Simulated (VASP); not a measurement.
Write the native input for VASP 6.6.1 that does the following.

- Task: single point
- Functional: PBE
- Potentials or basis: VASP PAW PBE potentials, release 64 (Mg, O)
- Cutoff: 520 eV
- k mesh: 9 × 9 × 1
- Occupations: gaussian, width 0.02 eV
- Spin: no spin polarisation
- Dipole correction: yes
- Further INCAR settings: ALGO = Normal; EDIFF = 1e-06; NBANDS = 11; NELMDL = -8

The structure of MgO lies in POSCAR:

```
MgO
1.0
    3.1790000000      0.0000000000      0.0000000000
   -1.5895000000      2.7530947586      0.0000000000
    0.0000000000      0.0000000000     28.0000000000
Mg O
1 1
Direct
    0.3333333333      0.6666666667      0.5127500000
    0.6666666667      0.3333333333      0.4872500000
```

These files were run (other wordings do the same):

INCAR

```
PREC = Accurate ; ENCUT = 520
EDIFF = 1E-6 ; ISMEAR = 0
SIGMA = 0.02 ; LREAL = False
LASPH = True ; NELM = 120
ALGO = Normal ; ISIF = 2
LWAVE = False ; LCHARG = True
LDIPOL = True ; IDIPOL = 3
DIPOL = 0.5 0.5 0.500 ; GGA = PE
LELF = True ; LVHAR = True
LVACPOTAV = True ; NBANDS = 11
GGA_COMPAT = False ; NELMDL = -8
```

KPOINTS

```
Automatic mesh
0
Gamma
  9 9 1
```

Potentials or basis: VASP PAW PBE potentials, release 64 (Mg, O).

The run is started by

```sh
$ cat potpaw_PBE.64/Mg/POTCAR potpaw_PBE.64/O/POTCAR > POTCAR
$ mpirun -np 1 vasp_std > vasp.out
```

Results of the run:

| Property | Result |
| --- | --- |
| Largest force | 3.188 eV/Å |
| Band gap on the k mesh | 0.94 eV |

Run time: 36 s on 1 thread of Intel Xeon 8481C, with other jobs on the host, peak memory 0.35 GiB.
